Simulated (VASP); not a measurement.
Input of a VASP 6.6.1 run:

File INCAR:

```
SYSTEM = IrO
PREC = Accurate
ENCUT = 700
EDIFF = 1E-6
ISMEAR = 0
SIGMA = 0.1
LREAL = .FALSE.
LASPH = .TRUE.
NELM = 200
ALGO = Normal
ISIF = 2
LWAVE = .FALSE.
LCHARG = .FALSE.
ISPIN = 2
MAGMOM = 1 -1 -1 0 0 0
LORBIT = 11
LMAXMIX = 4
GGA = PE
NBANDS = 48
GGA_COMPAT = .FALSE.
```

File KPOINTS:

```
Automatic mesh
0
G
  4 4 4
  0 0 0
```

POSCAR

```
IrO
1.0
    4.0762882100      0.0000000000      0.0000000000
    0.0000000000      4.0762882100      0.0000000000
    0.0000000000      0.0000000000      4.0121020000
Ir O
3 3
Direct
    0.5000000000      0.5000000000      0.5000000000
    0.5000000000      0.0000000000      0.0000000000
    0.0000000000      0.5000000000      0.0000000000
    0.0000000000      0.0000000000      0.5000000000
    0.5000000000      0.0000000000      0.5000000000
    0.0000000000      0.5000000000      0.5000000000
```

Potentials or basis: VASP PAW PBE potentials, release 64 (Ir_sv_GW, O).

Run with:

```bash
$ cat potpaw_PBE.64/Ir_sv_GW/POTCAR potpaw_PBE.64/O/POTCAR > POTCAR
$ mpirun -np 1 vasp_std > vasp.out
```

Task: Estimate the net moment.

Result: 0.00 μB per cell.

Task: Predict the pressure.

Result: 16.8 GPa.

Stress tensor (GPa, compression positive):
```
19.29  0.00  0.00
 0.00 19.29  0.00
 0.00  0.00 11.75
```

Caveat: the k points lie up to 0.39 Å⁻¹ apart.

Time and hardware: the PBE single point behind this (6 atoms in its input) took 3.2 min of wall time on one MPI rank of Intel Xeon Platinum 8488C (Sapphire Rapids). The host was shared, so the time is rough.
